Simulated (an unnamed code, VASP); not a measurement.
One calculation of HfO2, two programs

The input INCAR:

```
PREC     = Accurate       # precision mode
ENCUT    = 520            # plane-wave cutoff, eV
EDIFF    = 1E-6           # SCF threshold, eV
ISMEAR   = -1             # smearing method
SIGMA    = 0.02           # smearing width, eV
LREAL    = False          # projectors in reciprocal space
LASPH    = True           # aspherical terms in the spheres
NELM     = 100            # most SCF steps
ALGO     = Normal         # electronic algorithm
ISIF     = 2              # what is computed and relaxed
LWAVE    = False          # write WAVECAR
LCHARG   = False          # write CHGCAR
LDIPOL   = True         
IDIPOL   = 3            
DIPOL    = 0.5 0.5 0.307
GGA      = PE             # functional
NBANDS   = 18             # bands
```

KPOINTS

```
Automatic mesh
0
Gamma
  12 12 1
```

File POSCAR:

```
HfO2
1.0
    3.2806098891      0.0000000000      0.0000000000
   -1.6403049446      2.8410915039      0.0000000000
    0.0000000000      0.0000000000     29.2760023432
Hf O
1 2
Direct
    0.0000000000      0.0000000000      0.3074190217
    0.3333333333      0.6666666667      0.3394338711
    0.6666666667      0.3333333333      0.2754041723
```

Input for the unnamed code:

```yaml
crystal:
  lattice:
    - [3.2806098891, 0.0, 0.0]
    - [-1.6403049446, 2.8410915039, 0.0]
    - [0.0, 0.0, 29.2760023432]
  atoms:
    - { symbol: Hf, position: [0.0, 0.0, 0.3074190217] }
    - { symbol: O, position: [0.3333333333, 0.6666666667, 0.3394338711] }
    - { symbol: O, position: [0.6666666667, 0.3333333333, 0.2754041723] }
  periodic: [true, true, false]
kpoints:
  mp_grid: { grid: [12, 12, 1] }
  band_path:
    path:
      - [0.0, 0.0, 0.0]
      - [0.5, 0.0, 0.0]
      - [0.3333333333, 0.3333333333, 0.0]
      - [0.3, 0.0, 0.0]
      - [0.166667, 0.171875, 0.0]
    npoints: 1
hamiltonian:
  xc: pbe
scf:
  occupations: { method: fermi_dirac, width: 0.02 }
  n_extra_bands: 4
output:
  forces: true
  stress: true
  eigenvalues: true
```

Change from the starting cell: hydrostatic strain +1.5%.

Alike in both runs: task single point; functional PBE; k mesh 12 × 12 × 1; occupations fermi-dirac, width 0.02 eV; no spin polarisation.

|  | VASP | unnamed code |
| --- | --- | --- |
| version | VASP 6.6.1 | unnamed code |
| potentials or method | VASP PAW PBE potentials, release 64 (Hf_pv, O) | plane waves, PAW |
| plane-wave cutoff (eV) | 520 | 420 |
| valence electrons in the cell | 22 | 38 |

VASP gave:

| Property | Result |
| --- | --- |
| gap on the k mesh at the Fermi level (eV) | 4.86 |
| rms of the force components (eV/Å) | 0.061 |

Problem. Which values does the unnamed code return?

Solution. gap on the k mesh at the Fermi level (eV): 4.87; rms of the force components (eV/Å): 0.151.

Atom by atom the forces differ by 0.090 eV/Å (rms over components). The functional is the same, so the differences come from potentials, cutoffs and numerics. VASP's potentials hold 22 valence electrons a cell and the unnamed code's 38, so a difference there can come from the potentials and not from the codes.

Spin-orbit coupling is off throughout.

Cost of the runs:

|  | unnamed code | VASP |
| --- | --- | --- |
| wall time | 5.4 s | not given |
| run on | 4 threads | 1 core |
| processor | AMD EPYC (Zen 3) | Intel Xeon Platinum 8488C (Sapphire Rapids) |
| launch command | `dft run input.yaml --threads 4 --pin off --max-ram 5529MiB --backend cpu --events-out ev --progress --plain --runs-dir out` | `mpirun -np 1 vasp_std > vasp.out` |

Each time is that of a single run on a shared host, so it is rough. A time includes anything else that the run computed. The unnamed code was a development build. These times show the scale of the cost.
